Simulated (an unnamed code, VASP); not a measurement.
## Two plane-wave programs on MoSeS

Contents of INCAR:

```
SYSTEM = MoSeS
PREC = Accurate ; ENCUT = 520
EDIFF = 1E-6 ; ISMEAR = -1
SIGMA = 0.02 ; LREAL = .FALSE.
LASPH = .TRUE. ; NELM = 100
ALGO = Normal ; ISIF = 2
LWAVE = .FALSE. ; LCHARG = .FALSE.
LDIPOL = .TRUE. ; IDIPOL = 3
DIPOL = 0.5 0.5 0.297 ; GGA = CA
NBANDS = 20
```

The input KPOINTS:

```
Automatic mesh
0
G
  12 12 1
  0 0 0
```

The input POSCAR:

```
MoSeS
1.0
    3.2525386376      0.0000000000      0.0000000000
   -1.6262693188      2.8167810870      0.0000000000
    0.0000000000      0.0000000000     30.2913619384
Mo S Se
1 1 1
Direct
    0.0000000000      0.0000000000      0.2996197720
    0.3333333333      0.6666666667      0.3495396330
    0.6666666667      0.3333333333      0.2421838122
```

Input for the unnamed code:

```yaml
crystal:
  lattice:
    - [3.2525386376, 0.0, 0.0]
    - [-1.6262693188, 2.816781087, 0.0]
    - [0.0, 0.0, 30.2913619384]
  atoms:
    - { symbol: Mo, position: [0.0, 0.0, 0.299619772] }
    - { symbol: S, position: [0.3333333333, 0.6666666667, 0.349539633] }
    - { symbol: Se, position: [0.6666666667, 0.3333333333, 0.2421838122] }
  periodic: [true, true, false]
kpoints:
  mp_grid: { grid: [12, 12, 1] }
  band_path:
    path:
      - [0.0, 0.0, 0.0]
      - [0.5, 0.0, 0.0]
      - [0.3333333333, 0.3333333333, 0.0]
      - [0.2, 0.2, 0.0]
      - [0.3, 0.3, 0.0]
    npoints: 1
hamiltonian:
  xc: lda
scf:
  occupations: { method: fermi_dirac, width: 0.02 }
  n_extra_bands: 4
output:
  forces: true
  stress: true
  eigenvalues: true
```

Alike in both runs: task single point; functional LDA; k mesh 12 × 12 × 1; occupations fermi-dirac, width 0.02 eV; no spin polarisation.

```csv
,VASP,unnamed code
version,VASP 6.6.1,unnamed code
potentials or method,"VASP PAW LDA potentials, release 64 (Mo_sv, S, Se)","plane waves, PAW"
plane-wave cutoff (eV),520,420
valence electrons in the cell,26,36
```

VASP gave:

- rms of the force components (eV/Å): 0.138

Which values does the unnamed code return?

rms of the force components (eV/Å): 0.153.

LDA's correlation is that of Perdew and Zunger in VASP and of Perdew and Wang (1992) in the unnamed code. Atom by atom the forces differ by 0.026 eV/Å (rms over components). VASP's potentials hold 26 valence electrons a cell and the unnamed code's 36, so a difference there can come from the potentials and not from the codes.
